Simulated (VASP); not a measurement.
# B in VASP: further runs

The runs below take B through electric field gradients, with PBE.

Everything below comes from runs of VASP 6.6.1. Logs are shortened: lines on timing, memory, paths and dates and some standing lists are left out, and cuts for length are marked.

**1. The cell of the first run**

Symmetry: Pm-3m, No. 221, cubic system. Conventional cell: a = 1.886 Å, b = 1.886 Å, c = 1.886 Å, α = 90.00°, β = 90.00°, γ = 90.00°. Within 2.5 Å of B (site symmetry m-3m) lie 6 B at 1.89 Å.

**2. Electric field gradients, PBE**

Input file INCAR:

```
SYSTEM = B
  ALGO = Normal
  EDIFF = 1E-8
  ENCUT = 520
  GGA = PE
  ISIF = 2
  ISMEAR = -1
  LASPH = .True.
  LCHARG = .False.
  LEFG = .True.
  LREAL = .False.
  LWAVE = .False.
  NBANDS = 8
  NELM = 100
  PREC = Accurate
  SIGMA = 0.05
```

Input file KPOINTS:

```
k-points
0
Gamma
  14 14 14
  0 0 0
```

Input file POSCAR:

```
B
1.0
    1.8855081809      0.0000000000      0.0000000000
    0.0000000000      1.8855081809      0.0000000000
    0.0000000000      0.0000000000      1.8855081809
B
1
Direct
    0.0000000000      0.0000000000      0.0000000000
```

Potentials or basis: VASP PAW PBE potentials, release 64 (B).

Run with:

```
$ cat potpaw_PBE.64/B/POTCAR > POTCAR
$ mpirun -np 1 vasp_std > vasp.out
```

OUTCAR:

```text
SYSTEM = B
   EDIFF = 1E-8
   ENCUT = 520
   GGA = PE
   ISIF = 2
   ISMEAR = -1
   LASPH = .True.
   LREAL = .False.
   NELM = 100
   PREC = Accurate

 ion  position               nearest neighbor table
   1  0.000  0.000  0.000-

  LATTYP: Found a simple cubic cell.
 ALAT       =     1.8855081809

  Lattice vectors:

 A1 = (   1.8855081809,   0.0000000000,   0.0000000000)
 A2 = (   0.0000000000,   1.8855081809,   0.0000000000)
 A3 = (   0.0000000000,   0.0000000000,   1.8855081809)

Analysis of symmetry for initial positions (statically):
=====================================================================
 Subroutine PRICEL returns:
 Original cell was already a primitive cell.

 Routine SETGRP: Setting up the symmetry group for a
 simple cubic supercell.

 Subroutine GETGRP returns: Found 48 space group operations
 (whereof 48 operations were pure point group operations)
 out of a pool of 48 trial point group operations.

The static configuration has the point symmetry O_h .

Analysis of symmetry for dynamics (positions and initial velocities):
=====================================================================
 Subroutine PRICEL returns:
 Original cell was already a primitive cell.

 Routine SETGRP: Setting up the symmetry group for a
 simple cubic supercell.

 Subroutine GETGRP returns: Found 48 space group operations
 (whereof 48 operations were pure point group operations)
 out of a pool of 48 trial point group operations.

The dynamic configuration has the point symmetry O_h .

 Subroutine INISYM returns: Found 48 space group operations
 (whereof 48 operations are pure point group operations),
 and found     1 'primitive' translations

----------------------------------------------------------------------------------------

                                     Primitive cell

  volume of cell :       6.7032

  direct lattice vectors                    reciprocal lattice vectors
     1.885508181  0.000000000  0.000000000     0.530360998  0.000000000  0.000000000
     0.000000000  1.885508181  0.000000000     0.000000000  0.530360998  0.000000000
     0.000000000  0.000000000  1.885508181     0.000000000  0.000000000  0.530360998

  length of vectors
     1.885508181  1.885508181  1.885508181     0.530360998  0.530360998  0.530360998

  position of ions in fractional coordinates (direct lattice)
     0.000000000  0.000000000  0.000000000

  ion indices of the primitive-cell ions
   primitive index   ion index
                 1           1

----------------------------------------------------------------------------------------

 KPOINTS: k-points

Automatic generation of k-mesh.
 Grid dimensions read from file:
 generate k-points for:   14   14   14

 Generating k-lattice:

  Cartesian coordinates                     Fractional coordinates (reciprocal lattice)
     0.037882928  0.000000000  0.000000000     0.071428571  0.000000000  0.000000000
     0.000000000  0.037882928  0.000000000     0.000000000  0.071428571  0.000000000
     0.000000000  0.000000000  0.037882928     0.000000000  0.000000000  0.071428571

  Length of vectors
     0.037882928  0.037882928  0.037882928

  Shift w.r.t. Gamma in fractional coordinates (k-lattice)
     0.000000000  0.000000000  0.000000000

 Subroutine IBZKPT returns following result:
 ===========================================

 Found    120 irreducible k-points:

 Following reciprocal coordinates:
            Coordinates               Weight
  0.000000  0.000000  0.000000      1.000000
  0.071429  0.000000  0.000000      6.000000
  0.142857  0.000000  0.000000      6.000000
  0.214286  0.000000  0.000000      6.000000
  0.285714  0.000000  0.000000      6.000000
  0.357143  0.000000  0.000000      6.000000
[... 16 lines left out ...]
  0.285714  0.214286  0.000000     24.000000
  0.357143  0.214286  0.000000     24.000000
 [... further k-points ...]
   k-points           NKPTS =    120   k-points in BZ     NKDIM =    120   number of bands    NBANDS=      8
   number of dos      NEDOS =    301   number of ions     NIONS =      1
   total plane-waves  NPLWV =   2744
   dimension x,y,z NGX =    14 NGY =   14 NGZ =   14
   dimension x,y,z NGXF=    28 NGYF=   28 NGZF=   28
   ions per type =               1
   NGX,Y,Z   is equivalent  to a cutoff of  12.34, 12.34, 12.34 a.u.
   NGXF,Y,Z  is equivalent  to a cutoff of  24.69, 24.69, 24.69 a.u.
 SYSTEM =  B
   PREC   = accura    normal or accurate (medium, high low for compatibility)
   ISTART =      0    job   : 0-new  1-cont  2-samecut
   ICHARG =      2    charge: 1-file 2-atom 10-const
   ISPIN  =      1    spin polarized calculation?
   LNONCOLLINEAR =      F non collinear calculations
   LSORBIT =      F    spin-orbit coupling
   LASPH  =      T    aspherical Exc in radial PAW
   ENCUT  =  520.0 eV  38.22 Ry    6.18 a.u.   3.51  3.51  3.51*2*pi/ulx,y,z
   NELM   =    100;   NELMIN=  2; NELMDL= -5     # of ELM steps
   EDIFF  = 0.1E-07   stopping-criterion for ELM
   LREAL  =      F    real-space projection
   EDIFFG = 0.1E-06   stopping-criterion for IOM
   NSW    =      0    number of steps for IOM
   IBRION =     -1    ionic relax: 0-MD 1-quasi-New 2-CG
   NFREE  =      0    steps in history (QN), initial steepest desc. (CG)
   ISIF   =      2    stress and relaxation
   ISYM   =      2    0-nonsym 1-usesym 2-fastsym
   POTIM  = 0.5000    time-step for ionic-motion
   TEBEG  =    0.0;   TEEND  =   0.0 temperature during run
   PSTRESS=    0.0 pullay stress
   NELECT =       3.0000    total number of electrons
   NUPDOWN=      -1.0000    fix difference up-down
   EMIN   =  10.00;   EMAX   =-10.00  energy-range for DOS
   EFERMI =   0.00;   METHOD = LEGACY
   ISMEAR =    -1;   SIGMA  =   0.05  broadening in eV -4-tet -1-fermi 0-gaus
   EFERMI_NEDOS =   21; number of points for ismear=-14 and -15
   IALGO  =     38    algorithm
   IMIX   =      4    mixing-type and parameters
     AMIX     =   0.40;   BMIX     =  1.00
     AMIX_MAG =   1.60;   BMIX_MAG =  1.00
  volume/ion in A,a.u.               =       6.70        45.24
  Fermi-wavevector in a.u.,A,eV,Ry     =   1.252238  2.366386 21.335291  1.568100
  Thomas-Fermi vector in A             =   2.386148
   LORBIT       =      0    0 simple, 1 ext, 2 COOP (PROOUT), +10 PAW based schemes
   GGA     = PE    functional components
   LHFCALC =     F    Hartree Fock is set to
   AEXX    =    0.0000 exact exchange contribution
   IVDW    =     0    specifies the selected vdW correction
   LEPSILON=     F    determine dielectric tensor
   LRPA    =     F    only Hartree local field effects (RPA)
 non-spin polarized calculation
  energy-cutoff  :      520.00
  volume of cell :        6.70
 maximum number of plane-waves:       192
   NGX =  7   NGY =  7   NGZ =  7

 number of electron       3.0000000 magnetization

 Free energy of the ion-electron system (eV)
  ---------------------------------------------------
  ext. energy  EPLUGINS =         0.00000000
  ---------------------------------------------------
  free energy    TOTEN  =        -5.60217773 eV

  energy without entropy =       -5.59749911  energy(sigma->0) =       -5.59983842

 E-fermi :   6.9773     XC(G=0): -12.3788

 val. band max:        6.9130216907   @ k =   0.4286   0.2857   0.2857
 cond. band min:       7.0079908429   @ k =   0.3571   0.2143   0.1429
 fundamental gap:      0.0949691522
 Fermi energy:         6.9772755750

 k-point     1 :       0.0000    0.0000    0.0000
  band No.  band energies     occupation
      1      -8.7571      2.00000
      2      20.6212      0.00000
      3      20.6212      0.00000
      4      20.6212      0.00000
      5      31.0543      0.00000
      6      31.0543      0.00000
      7      40.1189      0.00000
      8      60.3224      0.00000

 k-point     2 :       0.0714    0.0000    0.0000
  band No.  band energies     occupation
      1      -8.5836      2.00000
      2      18.9237      0.00000
      3      20.7662      0.00000
      4      20.7662      0.00000
      5      31.2567      0.00000
      6      32.9390      0.00000
      7      40.0256      0.00000
      8      58.9648      0.00000

 k-point     3 :       0.1429    0.0000    0.0000
  band No.  band energies     occupation
      1      -8.0638      2.00000
      2      15.5722      0.00000
      3      21.1896      0.00000
      4      21.1896      0.00000
      5      31.8606      0.00000
      6      36.5960      0.00000
      7      39.9665      0.00000
      8      55.7582      0.00000
[... 210 lines left out ...]
 k-point    23 :       0.2857    0.2143    0.0000
  band No.  band energies     occupation
      1      -4.4432      2.00000
      2       9.1898      0.00000
      3      16.0305      0.00000
      4      23.8366      0.00000
      5      31.7751      0.00000
      6      40.0416      0.00000
      7      47.7205      0.00000
      8      48.6086      0.00000

 k-point    24 :       0.3571    0.2143    0.0000
  band No.  band energies     occupation
      1      -2.9167      2.00000
      2       6.4285      1.99997
      3      16.9617      0.00000
      4      24.6525      0.00000
      5      29.1771      0.00000
      6      41.2645      0.00000
      7      47.4658      0.00000
      8      47.5587      0.00000

 [... further k-points ...]
[... 5 lines left out ...]
  --------------------------------------------------------------------------------------
  -------------------------------------------------------------------------------------
  Total        0.0116872      0.0116872      0.0116872     -0.0000000      0.0000000     -0.0000000
  in kB        2.7934288      2.7934288      2.7934288     -0.0000000      0.0000000     -0.0000000
  external PRESSURE =       2.7934288 kB  Pullay stress =       0.0000000 kB

 VOLUME and BASIS-vectors are now :
 -----------------------------------------------------------------------------
  energy-cutoff  :      520.00
  volume of cell :        6.70
      direct lattice vectors                 reciprocal lattice vectors
     1.885508181  0.000000000  0.000000000     0.530360998  0.000000000  0.000000000
     0.000000000  1.885508181  0.000000000     0.000000000  0.530360998  0.000000000
     0.000000000  0.000000000  1.885508181     0.000000000  0.000000000  0.530360998

 POSITION                                       TOTAL-FORCE (eV/Angst)
 -----------------------------------------------------------------------------------
      0.00000      0.00000      0.00000         0.000000      0.000000      0.000000
 -----------------------------------------------------------------------------------
    total drift:                                0.000000     -0.000000     -0.000000

  FREE ENERGIE OF THE ION-ELECTRON SYSTEM (eV)
  ---------------------------------------------------
  free  energy   TOTEN  =        -5.6021777266 eV

  energy  without entropy=       -5.5974991117  energy(sigma->0) =       -5.59983842

 Electric field gradients (V/A^2)
---------------------------------------------------------------------
 ion       V_xx      V_yy      V_zz      V_xy      V_xz      V_yz
---------------------------------------------------------------------
   1      -0.000    -0.000    -0.000     0.000    -0.000    -0.000
---------------------------------------------------------------------

 Electric field gradients after diagonalization (V/A^2)
 (convention: |V_zz| > |V_xx| > |V_yy|)
----------------------------------------------------------------------
 ion       V_xx      V_yy      V_zz     asymmetry (V_yy - V_xx)/ V_zz
----------------------------------------------------------------------
   1      -0.000    -0.000    -0.000      -0.316
----------------------------------------------------------------------

           NMR quadrupolar parameters

 Cq : quadrupolar parameter    Cq=e*Q*V_zz/h
 eta: asymmetry parameters     (V_yy - V_xx)/ V_zz
 Q  : nuclear electric quadrupole moment in mb (millibarn)
----------------------------------------------------------------------
 ion       Cq(MHz)       eta       Q (mb)
----------------------------------------------------------------------
   1      -0.000      -0.316       1.000
----------------------------------------------------------------------
```

Run time: 3.1 s. Hardware: 1 thread of Intel Xeon Platinum 8559C (Emerald Rapids), shared host; peak memory 0.1 GiB.

Results:

```
Free energy : -5.6022 eV
Pressure    : 0.3 GPa
```

Caveat: without QUAD_EFG the Cq values of the log hold for a quadrupole moment of 1 mb, not for the nuclei.

**3. Electric field gradients, PBE**

Input file INCAR:

```
SYSTEM = B
ALGO = Normal
EDIFF = 1E-8
ENCUT = 520
GGA = PE
ISIF = 2
ISMEAR = -1
LASPH = .True.
LCHARG = .False.
LEFG = .True.
LREAL = .False.
LWAVE = .False.
NBANDS = 8
NELM = 80
PREC = Accurate
SIGMA = 0.05
```

Input file KPOINTS:

```
k-points
0
Gamma
  25 25 25
  0 0 0
```

POSCAR is that of step 2.

Potentials or basis: VASP PAW PBE potentials, release 64 (B).

Run with:

```
$ cat potpaw_PBE.64/B/POTCAR > POTCAR
$ mpirun -np 1 vasp_std > vasp.out
```

OUTCAR:

```text
SYSTEM = B
   EDIFF = 1E-8
   ENCUT = 520
   GGA = PE
   ISIF = 2
   ISMEAR = -1
   LASPH = .True.
   LREAL = .False.
   NELM = 80
   PREC = Accurate

 ion  position               nearest neighbor table
   1  0.000  0.000  0.000-

  LATTYP: Found a simple cubic cell.
 ALAT       =     1.8855081809

  Lattice vectors:

 A1 = (   1.8855081809,   0.0000000000,   0.0000000000)
 A2 = (   0.0000000000,   1.8855081809,   0.0000000000)
 A3 = (   0.0000000000,   0.0000000000,   1.8855081809)

Analysis of symmetry for initial positions (statically):
=====================================================================
 Subroutine PRICEL returns:
 Original cell was already a primitive cell.

 Routine SETGRP: Setting up the symmetry group for a
 simple cubic supercell.

 Subroutine GETGRP returns: Found 48 space group operations
 (whereof 48 operations were pure point group operations)
 out of a pool of 48 trial point group operations.

The static configuration has the point symmetry O_h .

Analysis of symmetry for dynamics (positions and initial velocities):
=====================================================================
 Subroutine PRICEL returns:
 Original cell was already a primitive cell.

 Routine SETGRP: Setting up the symmetry group for a
 simple cubic supercell.

 Subroutine GETGRP returns: Found 48 space group operations
 (whereof 48 operations were pure point group operations)
 out of a pool of 48 trial point group operations.

The dynamic configuration has the point symmetry O_h .

[... 145 lines left out ...]

 val. band max:        7.0255740860   @ k =   0.3200   0.0400   0.0000
 cond. band min:       7.0503014988   @ k =   0.4800   0.4000   0.2800
 fundamental gap:      0.0247274129
 Fermi energy:         7.0288814424

 k-point     1 :       0.0000    0.0000    0.0000
  band No.  band energies     occupation
      1      -8.7562      2.00000
      2      20.6236      0.00000
      3      20.6236      0.00000
      4      20.6236      0.00000
      5      31.0547      0.00000
      6      31.0547      0.00000
      7      40.1198      0.00000
      8      60.3235      0.00000
[... 243 lines left out ...]
 k-point    24 :       0.4400    0.0400    0.0000
  band No.  band energies     occupation
      1      -2.2943      2.00000
      2       2.2196      2.00000
      3      23.9513      0.00000
      4      24.3412      0.00000
      5      36.4272      0.00000
      6      38.1016      0.00000
      7      43.3035      0.00000
      8      43.9803      0.00000

 [... further k-points ...]
[... 5 lines left out ...]
  --------------------------------------------------------------------------------------
  -------------------------------------------------------------------------------------
  Total       -0.0105154     -0.0105154     -0.0105154     -0.0000000      0.0000000     -0.0000000
  in kB       -2.5133367     -2.5133367     -2.5133367     -0.0000000      0.0000000     -0.0000000
  external PRESSURE =      -2.5133367 kB  Pullay stress =       0.0000000 kB

 VOLUME and BASIS-vectors are now :
 -----------------------------------------------------------------------------
  energy-cutoff  :      520.00
  volume of cell :        6.70
      direct lattice vectors                 reciprocal lattice vectors
     1.885508181  0.000000000  0.000000000     0.530360998  0.000000000  0.000000000
     0.000000000  1.885508181  0.000000000     0.000000000  0.530360998  0.000000000
     0.000000000  0.000000000  1.885508181     0.000000000  0.000000000  0.530360998

 POSITION                                       TOTAL-FORCE (eV/Angst)
 -----------------------------------------------------------------------------------
      0.00000      0.00000      0.00000         0.000000      0.000000      0.000000
 -----------------------------------------------------------------------------------
    total drift:                                0.000000      0.000000     -0.000000

  FREE ENERGIE OF THE ION-ELECTRON SYSTEM (eV)
  ---------------------------------------------------
  free  energy   TOTEN  =        -5.6102180294 eV

  energy  without entropy=       -5.6077652697  energy(sigma->0) =       -5.60899165

 Electric field gradients (V/A^2)
---------------------------------------------------------------------
 ion       V_xx      V_yy      V_zz      V_xy      V_xz      V_yz
---------------------------------------------------------------------
   1       0.000     0.000    -0.000     0.000    -0.000     0.000
---------------------------------------------------------------------

 Electric field gradients after diagonalization (V/A^2)
 (convention: |V_zz| > |V_xx| > |V_yy|)
----------------------------------------------------------------------
 ion       V_xx      V_yy      V_zz     asymmetry (V_yy - V_xx)/ V_zz
----------------------------------------------------------------------
   1       0.000     0.000    -0.000       0.704
----------------------------------------------------------------------

           NMR quadrupolar parameters

 Cq : quadrupolar parameter    Cq=e*Q*V_zz/h
 eta: asymmetry parameters     (V_yy - V_xx)/ V_zz
 Q  : nuclear electric quadrupole moment in mb (millibarn)
----------------------------------------------------------------------
 ion       Cq(MHz)       eta       Q (mb)
----------------------------------------------------------------------
   1      -0.000       0.704       1.000
----------------------------------------------------------------------
```

Run time: 6.4 s. Hardware: 1 thread of Intel Xeon Platinum 8559C (Emerald Rapids), shared host; peak memory 0.12 GiB.

Results:

| Quantity | Value |
| --- | --- |
| Free energy | -5.6102 eV |
| Pressure | -0.3 GPa |

Levels at points of the mesh, in eV from the Fermi level:
| k point | band 1 | band 2 | band 3 | band 4 | band 5 | band 6 |
| --- | --- | --- | --- | --- | --- | --- |
| (0.00, 0.00, 0.00) | -15.79 | 13.59 | 13.59 | 13.59 | 24.03 | 24.03 |

Caveat: without QUAD_EFG the Cq values of the log hold for a quadrupole moment of 1 mb, not for the nuclei.

(Part 1 of 2 ends here.)
